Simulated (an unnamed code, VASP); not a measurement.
**Pt: VASP beside the unnamed code**

File POSCAR:

```
Pt
1.0
    0.0000000000      1.9997560000      1.9997560000
    1.9997560000      0.0000000000      1.9997560000
    1.9997560000      1.9997560000      0.0000000000
Pt
1
Direct
    0.0000000000      0.0000000000      0.0000000000
```

Contents of INCAR.step1:

```
PREC = Accurate
ENCUT = 550
ISMEAR = -1
SIGMA = 0.0119
LREAL = F
LASPH = T
NELM = 120
NBANDS = 11
GGA = PE
ALGO = Normal
EDIFF = 1E-5
LWAVE = T
LCHARG = F
GGA_COMPAT = F
```

File INCAR.step2:

```
PREC = Accurate
ENCUT = 550
EDIFF = 1E-6
ISMEAR = -1
SIGMA = 0.0119
LREAL = F
LASPH = T
NELM = 120
ALGO = Normal
ISIF = 2
LWAVE = F
LCHARG = F
METAGGA = R2SCAN
LMIXTAU = T
NBANDS = 11
ISTART = 1
GGA_COMPAT = F
```

File KPOINTS:

```
regular mesh
0
Gamma
  14 14 14
```

Input for the unnamed code:

```yaml
crystal:
  lattice:
    - [0.0, 1.999756, 1.999756]
    - [1.999756, 0.0, 1.999756]
    - [1.999756, 1.999756, 0.0]
  atoms:
    - { symbol: Pt, position: [0.0, 0.0, 0.0] }
  symmetry: { tolerance: 0.0003 }
kpoints:
  mp_grid: { grid: [14, 14, 14], shift: [0, 0, 0] }
  band_path:
    path:
      - [0.0, 0.0, 0.0]
      - [0.5, 0.0, 0.5]
      - [0.625, 0.25, 0.625]
      - [0.375, 0.375, 0.75]
      - [0.0, 0.0, 0.0]
      - [0.5, 0.5, 0.5]
      - [0.5, 0.25, 0.75]
      - [0.5, 0.0, 0.5]
    npoints: 8
magnetization:
  spin_polarized: false
scf:
  occupations: { method: fermi_dirac, width: 0.0119 }
  lower_state_search: "off"
  max_iter: 200
hamiltonian:
  pseudopotentials: { kind: paw }
  xc: r2scan
basis:
  ecutwfc: 500
  fft_grid_basis: typed
output:
  forces: true
  stress: true
  eigenvalues: true
  bader: true
  populations: true
  elf: true
  write_potential: true
  volumetric_format: npy
  dos:
    e_range: [-12, 8]
    de: 0.05
    projected: { site_lists: { Pt: [Pt] } }
checkpoint:
  read: saved_state
```

Alike in both runs: task single point; functional r2SCAN; k mesh 14 × 14 × 14; occupations fermi-dirac, width 0.0119 eV; no spin polarisation.

```csv
,VASP,unnamed code
version,VASP 6.6.1,unnamed code
potentials or method,"VASP PAW PBE potentials, release 64 (Pt)",PAW plane waves
plane-wave cutoff (eV),550,500
valence electrons in the cell,10,18
```

|  | VASP | unnamed code | unnamed code less VASP |
| --- | --- | --- | --- |
| pressure (GPa) | -10.5 | -11.0 | -0.49 |

VASP's potentials were made for PBE, not for r2SCAN. VASP's potentials hold 10 valence electrons a cell and the unnamed code's 18, so a difference there can come from the potentials and not from the codes.

Neither program's run includes spin-orbit coupling.
